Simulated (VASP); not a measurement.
CoSi3, 4 atoms in the cell. It takes space group Pm-3m (No. 221, cubic). Conventional cell: a = 4.312 Å, b = 4.312 Å, c = 4.312 Å, α = 90.00°, β = 90.00°, γ = 90.00°. Co (site symmetry m-3m) has 6 Si at 2.16 Å within 2.9 Å. Si (site symmetry 4/mmm) has 2 Co at 2.16 Å within 2.9 Å. The cell was generated, and may not be a known phase.

| Item | Value |
| --- | --- |
| Program | VASP 6.6.1 |
| Task | single point |
| Functional | PBE |
| Potentials or basis | VASP PAW PBE potentials, release 64 (Co, Si) |
| Cutoff | 600 eV |
| k mesh | 5 × 5 × 5 |
| Occupations | gaussian, width 0.2 eV |
| Spin | collinear spin, ferromagnetic start |
| Starting moments | [3.0, 0.0, 0.0, 0.0] μB |
| Dipole correction | no |
| Further INCAR settings | ALGO = Normal; EDIFF = 1e-06; NBANDS = 22 |

Potentials or basis: VASP PAW PBE potentials, release 64 (Co, Si).

The run is started by

```console
$ cat potpaw_PBE.64/Co/POTCAR potpaw_PBE.64/Si/POTCAR > POTCAR
$ mpirun -np 1 vasp_std > vasp.out
```

Hardware: 1 thread of Intel(R) Xeon(R) Processor (Emerald Rapids), with other jobs on the host.

Task: Estimate the wall time of this run.

Result: It took 100 s on 1 thread of Intel(R) Xeon(R) Processor (Emerald Rapids), on a shared host, peak memory 0.24 GiB. Counts: scf iterations 19, k points 10.
